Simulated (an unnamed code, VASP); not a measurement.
## CuO in VASP and in the unnamed code

```xyz
4
Lattice="2.3265 -1.7050 0.0000 2.3265 1.7050 0.0000 -0.8413 0.0000 5.0382" Properties=species:S:1:pos:R:3 pbc="T T T"
Cu    1.1632    0.8525    0.0000
Cu    0.7426   -0.8525    2.5191
O     2.1162   -0.2864    1.2596
O     1.6955    0.2864    3.7787
```

Alike in both runs: task single point; functional PBE; k mesh 8 × 8 × 5; occupations fermi-dirac, width 0.1 eV; no spin polarisation; Hubbard terms Cu d U = 4.0 eV.

|  | VASP | unnamed code |
| --- | --- | --- |
| version | VASP 6.6.1 | unnamed code |
| potentials or method | VASP PAW PBE potentials, release 64 (Cu, O) | PAW, plane waves, scalar-relativistic |
| plane-wave cutoff (eV) | 600 | 420 |
| valence electrons in the cell | 34 | 50 |

The unnamed code gave:

* pressure (GPa): 10.2
* traceless stress, the component that is largest in VASP (GPa): -2.20
* rms of the force components (eV/Å): 0.070

Q: Which values does VASP return?

A: Pressure (GPa): 5.7; traceless stress, the component that is largest in VASP (GPa): -1.34; rms of the force components (eV/Å): 0.078.

The programs project onto different local orbitals, so the same U acts differently, and such runs can settle in different states. Atom by atom the forces differ by 0.008 eV/Å (rms over components). VASP's potentials hold 34 valence electrons a cell and the unnamed code's 50, so a difference there can come from the potentials and not from the codes. The unnamed code's warnings: filled band counts differ across k points.

Run times:

- unnamed code: 3.8 s of wall time on 2 threads of an AMD EPYC 7B13 (Zen 3), started by `dft run input.yaml --threads 2 --pin off --max-ram 5120MiB --backend cpu --events-out ev --progress --plain --runs-dir out`.

Each time is that of a single run on a host shared with other jobs, which can slow it. A time includes anything else that the run computed. The unnamed code was a development build.
